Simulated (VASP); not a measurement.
The system is PbS.

```xyz
4
Lattice="2.0637 -5.8693 0.0000 2.0637 5.8693 0.0000 0.0000 0.0000 4.2604" Properties=species:S:1:pos:R:3 pbc="T T T"
Pb    2.0637   -4.3700    3.1953
Pb    2.0637    4.3700    1.0651
S     2.0637   -1.6866    3.1953
S     2.0637    1.6866    1.0651
```

Base run:

| Property | Result |
| --- | --- |
| Program | VASP 6.6.1 |
| Functional | PBEsol |
| Potentials or basis | VASP PAW PBE potentials, release 64 (Pb_d, S) |
| Cutoff | 500 eV |
| k mesh | 4 × 4 × 4 |
| Occupations | gaussian, width 0.01 eV |
| Spin | no spin polarisation |

Its results: band gap on the k mesh 1.18 eV (least direct gap 1.58 eV); pressure -1.1 GPa; largest force 0.030 eV/Å.

**Question.** The run is repeated on the same cell with these changes: k mesh from 4 × 4 × 4 to 3 × 3 × 3. What comes out?

**Answer.** Band gap on the k mesh 1.62 eV; pressure -1.0 GPa; largest force 0.249 eV/Å.

Caveats: some runs use coarse meshes; the PAW data sets were made with another functional, which shifts forces and pressure a little; spin-orbit coupling is left out, which moves the levels of the heavy elements.

A k mesh can miss the band edges.

Of two timed runs behind this (PBEsol single point; inputs of 4 atoms), the shorter took 30 s of wall time and the longer 80 s, on one MPI rank of AMD EPYC 7R13 (Zen 3). Launch command: `mpirun -np 1 vasp_std > vasp.out`. The hosts were shared, so the times are rough.
